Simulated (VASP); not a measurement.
Input of a VASP 6.6.1 run:

INCAR

```
PREC     = Accurate       # precision mode
ENCUT    = 520            # plane-wave cutoff, eV
EDIFF    = 1E-6           # SCF threshold, eV
ISMEAR   = 0              # smearing method
SIGMA    = 0.1            # smearing width, eV
LREAL    = False          # projectors in reciprocal space
LASPH    = True           # aspherical terms in the spheres
NELM     = 200            # most SCF steps
ALGO     = Normal         # electronic algorithm
ISIF     = 2              # what is computed and relaxed
LWAVE    = False          # write WAVECAR
LCHARG   = False          # write CHGCAR
ISPIN    = 2              # spin polarisation
MAGMOM   = 0 0 0 1        # initial moments
LORBIT   = 11             # projections on sites
LMAXMIX  = 4              # l up to which the mixer works
LDIPOL   = True         
IDIPOL   = 3            
DIPOL    = 0.5 0.5 0.322
GGA      = PE             # functional
IVDW     = 12             # dispersion correction
NBANDS   = 26             # bands
GGA_COMPAT= False        
NELMDL   = -8
```

File KPOINTS:

```
Automatic mesh
0
Gamma
  9 9 1
```

The input POSCAR:

```
Ta2HN
1.0
    3.0708588097      0.0000000000      0.0000000000
   -1.5354294049      2.6594417407      0.0000000000
    0.0000000000      0.0000000000     19.3570194332
Ta N H
2 1 1
Direct
    0.3333333333      0.6666666667      0.3284090020
    0.6666666667      0.3333333333      0.2066433840
    0.0000000000      0.0000000000      0.2675261930
    0.8888888889      0.1111111111      0.4870077992
```

Potentials or basis: VASP PAW PBE potentials, release 64 (Ta_pv, N, H).

Command:

```sh
$ cat potpaw_PBE.64/Ta_pv/POTCAR potpaw_PBE.64/N/POTCAR potpaw_PBE.64/H/POTCAR > POTCAR
$ mpirun -np 1 vasp_std > vasp.out
```

Task: Estimate the site moments.

Result: Ta -0.00, +0.05; N +0.01; H +0.32 μB.

Task: Estimate the dispersion energy per atom.

Result: -0.236 eV.

Task: Predict the net moment.

Result: 0.84 μB per cell.

Task: Estimate the largest force.

Result: 0.572 eV/Å.

Forces in eV/Å, atoms in the order of the input:
```
Ta   0.013 -0.008  0.572
Ta  -0.007  0.004 -0.097
N   -0.007  0.004  0.057
H    0.002 -0.001 -0.533
```

Caveat: a moment this small can come from the mesh or the smearing.

The PBE+D3(BJ) single point behind this (4 atoms in its input) needed 10 min on one MPI rank of virtual AMD Turin. The host was shared, so the time is rough.
